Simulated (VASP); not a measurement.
# Ir in VASP: single point with PBE+D3(BJ)

Aim: the single point of Ir with PBE+D3(BJ).

Everything below comes from runs of VASP 6.6.1. Logs are shortened: lines on timing, memory, paths and dates and some standing lists are left out, and cuts for length are marked.

### 1 The cell of the first run

The cell holds a slab with vacuum, 4 atoms: a = 2.698 Å, b = 2.698 Å, c = 27.450 Å, α = 90.00°, β = 90.00°, γ = 120.00°.

### 2 Single point, PBE+D3(BJ)

Input file INCAR:

```
  ALGO = Normal
  DIPOL = 0.5 0.5 0.650
  EDIFF = 1E-6
  ENCUT = 400
  GGA = PE
  GGA_COMPAT = F
  IDIPOL = 3
  ISIF = 2
  ISMEAR = 1
  IVDW = 12
  LASPH = T
  LCHARG = T
  LDIPOL = T
  LELF = T
  LREAL = F
  LVACPOTAV = T
  LVHAR = T
  LWAVE = F
  NBANDS = 26
  NELM = 120
  NELMDL = -8
  PREC = Accurate
  SIGMA = 0.1
```

Input file KPOINTS:

```
k-points
0
Gamma
  15 15 1
```

Input file POSCAR:

```
Ir
1.0
    2.6983368907      0.0000000000      0.0000000000
   -1.3491684453      2.3368282954      0.0000000000
    0.0000000000      0.0000000000     27.4504499104
Ir
4
Direct
    0.3333333333      0.6666666667      0.5285097960
    0.0000000000      1.0000000000      0.6105137921
    0.6666666667      0.3333333333      0.6910727575
    0.3333333333      0.6666666667      0.7709842376
```

Potentials or basis: VASP PAW PBE potentials, release 64 (Ir).

Started as:

```console
cat potpaw_PBE.64/Ir/POTCAR > POTCAR
mpirun -np 1 vasp_std > vasp.out
```

OUTCAR:

```text
EDIFF = 1E-6
   ENCUT = 400
   GGA = PE
   ISIF = 2
   ISMEAR = 1
   IVDW = 12
   LASPH = T
   LREAL = F
   NELM = 120
   NELMDL = -8
   PREC = Accurate
 IVDW          = 12

 ion  position               nearest neighbor table
   1  0.333  0.667  0.529-   2 2.74   2 2.74   2 2.74
   2  0.000  0.000  0.611-   3 2.71   3 2.71   3 2.71   1 2.74   1 2.74   1 2.74
   3  0.667  0.333  0.691-   4 2.69   4 2.69   4 2.69   2 2.71   2 2.71   2 2.71
   4  0.333  0.667  0.771-   3 2.69   3 2.69   3 2.69

  LATTYP: Found a hexagonal cell.
 ALAT       =     2.6983368907
 C/A-ratio  =    10.1730995878

  Lattice vectors:

 A1 = (   2.6983368907,   0.0000000000,   0.0000000000)
 A2 = (  -1.3491684453,   2.3368282954,   0.0000000000)
 A3 = (   0.0000000000,   0.0000000000,  27.4504499104)

Analysis of symmetry for initial positions (statically):
=====================================================================
 Subroutine PRICEL returns:
 Original cell was already a primitive cell.

 Routine SETGRP: Setting up the symmetry group for a
 hexagonal supercell.

 Subroutine GETGRP returns: Found  6 space group operations
 (whereof  6 operations were pure point group operations)
 out of a pool of 24 trial point group operations.

The static configuration has the point symmetry C_3v.

Analysis of symmetry for dynamics (positions and initial velocities):
=====================================================================
 Subroutine PRICEL returns:
 Original cell was already a primitive cell.

 Routine SETGRP: Setting up the symmetry group for a
 hexagonal supercell.

 Subroutine GETGRP returns: Found  6 space group operations
 (whereof  6 operations were pure point group operations)
 out of a pool of 24 trial point group operations.

The dynamic configuration has the point symmetry C_3v.

 Subroutine INISYM returns: Found  6 space group operations
 (whereof  6 operations are pure point group operations),
 and found     1 'primitive' translations

----------------------------------------------------------------------------------------

                                     Primitive cell

  volume of cell :     173.0902

  direct lattice vectors                    reciprocal lattice vectors
     2.698336891  0.000000000  0.000000000     0.370598647  0.213965228  0.000000000
    -1.349168445  2.336828295  0.000000000     0.000000000  0.427930457  0.000000000
     0.000000000  0.000000000 27.450449910     0.000000000  0.000000000  0.036429275

  length of vectors
     2.698336891  2.698336891 27.450449910     0.427930457  0.427930457  0.036429275
[... 92 lines left out ...]
   ISYM   =      2    0-nonsym 1-usesym 2-fastsym
   POTIM  = 0.5000    time-step for ionic-motion
   TEBEG  =    0.0;   TEEND  =   0.0 temperature during run
   PSTRESS=    0.0 pullay stress
   NELECT =      36.0000    total number of electrons
   NUPDOWN=      -1.0000    fix difference up-down
   EMIN   =  10.00;   EMAX   =-10.00  energy-range for DOS
   EFERMI =   0.00;   METHOD = LEGACY
   ISMEAR =     1;   SIGMA  =   0.10  broadening in eV -4-tet -1-fermi 0-gaus
   EFERMI_NEDOS =   21; number of points for ismear=-14 and -15
   IALGO  =     38    algorithm
   IMIX   =      4    mixing-type and parameters
     AMIX     =   0.40;   BMIX     =  1.00
     AMIX_MAG =   1.60;   BMIX_MAG =  1.00
  volume/ion in A,a.u.               =      43.27       292.02
  Fermi-wavevector in a.u.,A,eV,Ry     =   0.969955  1.832949 12.800530  0.940812
  Thomas-Fermi vector in A             =   2.100050
   LORBIT       =      0    0 simple, 1 ext, 2 COOP (PROOUT), +10 PAW based schemes
   GGA     = PE    functional components
   LHFCALC =     F    Hartree Fock is set to
   AEXX    =    0.0000 exact exchange contribution
   IVDW    =    12    specifies the selected vdW correction
   LEPSILON=     F    determine dielectric tensor
   LRPA    =     F    only Hartree local field effects (RPA)
 non-spin polarized calculation
 Methfessel and Paxton  Order N= 1 SIGMA  =   0.10
  energy-cutoff  :      400.00
  volume of cell :      173.09
 maximum number of plane-waves:      3227
 NGX is ok and might be reduce to    18

 dipolmoment           0.000000      0.000000      0.005617 electrons x Angstroem

 number of electron      35.9999995 magnetization

 dipolmoment           0.000000      0.000000     -0.001335 electrons x Angstroem

 Free energy of the ion-electron system (eV)
  ---------------------------------------------------
  ext. energy  EPLUGINS =         0.00000000
  ---------------------------------------------------
  free energy    TOTEN  =       -33.62124188 eV

  energy without entropy =      -33.62192640  energy(sigma->0) =      -33.62147006

 E-fermi :  -0.3074     XC(G=0):  -5.2946

 val. band max:       -0.3235102425   @ k =   0.4667   0.0000   0.0000
 cond. band min:      -0.2828136045   @ k =   0.2667   0.1333   0.0000
 fundamental gap:      0.0406966381
 Fermi energy:        -0.3074031242

 k-point     1 :       0.0000    0.0000    0.0000
  band No.  band energies     occupation
      1     -10.9553      2.00000
      2      -9.4665      2.00000
      3      -8.3074      2.00000
      4      -8.2067      2.00000
      5      -4.4745      2.00000
      6      -4.3278      2.00000
[... 685 lines left out ...]
     25       6.8420      0.00000
     26       6.8924      0.00000

 [... further k-points ...]

------------------------ aborting loop because EDIFF is reached ----------------------------------------

 Edisp (eV)   -2.18434

 E8    (eV) :    -1.0562

  FORCE on cell =-STRESS in cart. coord.  units (eV):
  Direction    XX          YY          ZZ          XY          YZ          ZX
  --------------------------------------------------------------------------------------
  -------------------------------------------------------------------------------------
  Total      -1.87145    -1.87145    -1.40058    -0.00000     0.00000     0.00000
  in kB     -17.32274   -17.32274   -12.96423    -0.00000     0.00000     0.00000
  external pressure =      -15.87 kB  Pullay stress =        0.00 kB

 VOLUME and BASIS-vectors are now :
 -----------------------------------------------------------------------------
  energy-cutoff  :      400.00
  volume of cell :      173.09
      direct lattice vectors                 reciprocal lattice vectors
     2.698336891  0.000000000  0.000000000     0.370598647  0.213965228  0.000000000
    -1.349168445  2.336828295  0.000000000     0.000000000  0.427930457  0.000000000
     0.000000000  0.000000000 27.450449910     0.000000000  0.000000000  0.036429275

 POSITION                                       TOTAL-FORCE (eV/Angst)
 -----------------------------------------------------------------------------------
     -0.00000      1.55789     14.50783         0.000000     -0.000000      0.519851
      0.00000      0.00000     16.75888         0.000000     -0.000000     -0.368576
      1.34917      0.77894     18.97026        -0.000000      0.000000     -0.201222
     -0.00000      1.55789     21.16386        -0.000000     -0.000000      0.049947
 -----------------------------------------------------------------------------------
    total drift:                               -0.000000      0.000000     -0.000317

  FREE ENERGIE OF THE ION-ELECTRON SYSTEM (eV)
  ---------------------------------------------------
  free  energy   TOTEN  =       -35.8055858986 eV

  energy  without entropy=      -35.8062704213  energy(sigma->0) =      -35.80581407

 vacuum level on the upper side and lower side of the slab         5.158         5.193
```

OSZICAR:

```text
N       E                     dE             d eps       ncg     rms          rms(c)
DAV:   1     0.296200171802E+03    0.29620E+03   -0.12604E+04  1412   0.946E+02
DAV:   2    -0.118231991498E+02   -0.30802E+03   -0.28151E+03  1476   0.333E+02
[... 30 lines left out ...]
DAV:  33    -0.336212198504E+02   -0.75441E-05   -0.38685E-06  1238   0.964E-03    0.768E-03
DAV:  34    -0.336212303905E+02   -0.10540E-04   -0.30107E-06  1256   0.745E-03    0.356E-03
DAV:  35    -0.336212340289E+02   -0.36385E-05   -0.24699E-07  1104   0.364E-03    0.327E-03
DAV:  36    -0.336212367586E+02   -0.27296E-05   -0.11755E-07   978   0.234E-03    0.200E-03
DAV:  37    -0.336212417627E+02   -0.50041E-05   -0.35534E-07  1052   0.163E-03    0.132E-03
DAV:  38    -0.336212418809E+02   -0.11817E-06   -0.39357E-08   946   0.929E-04
   1 F= -.35805586E+02 E0= -.35805814E+02  d E =0.684523E-03
```

stdout:

```text
POSCAR found type information on POSCAR Ir
 POSCAR found :  1 types and       4 ions
 scaLAPACK will be used
 LDA part: xc-table for (Slater+PW92), standard interpolation
 POSCAR, INCAR and KPOINTS ok, starting setup
 FFT: planning ... GRIDC
 FFT: planning ... GRID_SOFT
 FFT: planning ... GRID
 WAVECAR not read
 entering main loop
 -----------------------------------------------------------------------------
|                                                                             |
|           W    W    AA    RRRRR   N    N  II  N    N   GGGG   !!!           |
|           W    W   A  A   R    R  NN   N  II  NN   N  G    G  !!!           |
|           W    W  A    A  R    R  N N  N  II  N N  N  G       !!!           |
|           W WW W  AAAAAA  RRRRR   N  N N  II  N  N N  G  GGG   !            |
|           WW  WW  A    A  R   R   N   NN  II  N   NN  G    G                |
|           W    W  A    A  R    R  N    N  II  N    N   GGGG   !!!           |
|                                                                             |
|     Did not find any points to average over, which means that no vacuum     |
|     field-free region was found. Please increase the size of  your cell     |
|     in the dimension of the dipole correction to obtain accurate            |
|     workfunction values.                                                    |
|                                                                             |
 -----------------------------------------------------------------------------
```

It took 6.4 min on 1 thread of Intel Xeon 8481C, shared host; peak memory 0.26 GiB.

What came out:

* Free energy: -35.8056 eV
* Largest force: 0.520 eV/Å
* Band gap on the k mesh: zero (bands 18 and 19 overlap by 2.22 eV)
* Dispersion energy per atom: -0.546 eV

Forces in eV/Å, atoms in the order of the input:
```
Ir   0.000  0.000  0.520
Ir   0.000  0.000 -0.369
Ir   0.000  0.000 -0.201
Ir   0.000  0.000  0.050
```

Caveat: spin-orbit coupling is left out, which moves the levels of the heavy elements.

The gap in the log of VASP goes by the Fermi energy; the results here count the filled bands.